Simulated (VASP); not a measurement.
A run of VASP 6.6.1 is set up as follows.

File INCAR:

```
PREC     = Accurate       # precision mode
ENCUT    = 600            # plane-wave cutoff, eV
EDIFF    = 1E-6           # SCF threshold, eV
ISMEAR   = 0              # smearing method
SIGMA    = 0.1            # smearing width, eV
LREAL    = F              # projectors in reciprocal space
LASPH    = T              # aspherical terms in the spheres
NELM     = 120            # most SCF steps
ALGO     = Normal         # electronic algorithm
ISIF     = 2              # what is computed and relaxed
LWAVE    = F              # write WAVECAR
LCHARG   = F              # write CHGCAR
GGA      = PE             # functional
NBANDS   = 12             # bands
GGA_COMPAT= F
```

Contents of KPOINTS:

```
Automatic mesh
0
Gamma
  20 20 20
```

File POSCAR:

```
Cu
1.0
    0.0000000000      1.8144667884      1.8144667884
    1.8144667884      0.0000000000      1.8144667884
    1.8144667884      1.8144667884      0.0000000000
Cu
1
Direct
    0.0000000000      0.0000000000      0.0000000000
```

Potentials or basis: VASP PAW PBE potentials, release 64 (Cu).

Run with:

```bash
$ cat potpaw_PBE.64/Cu/POTCAR > POTCAR
$ mpirun -np 1 vasp_std > vasp.out
```

Question: What does it give for the pressure?

Answer: 0.7 GPa.

Question: Predict the band gap on the k mesh.

Answer: Zero (an odd number of electrons rules out a gap without spin polarisation).

Run time: the PBE single point behind this took 34 s on one MPI rank of Intel Xeon 8481C. The host was shared with other jobs, which can slow a run.
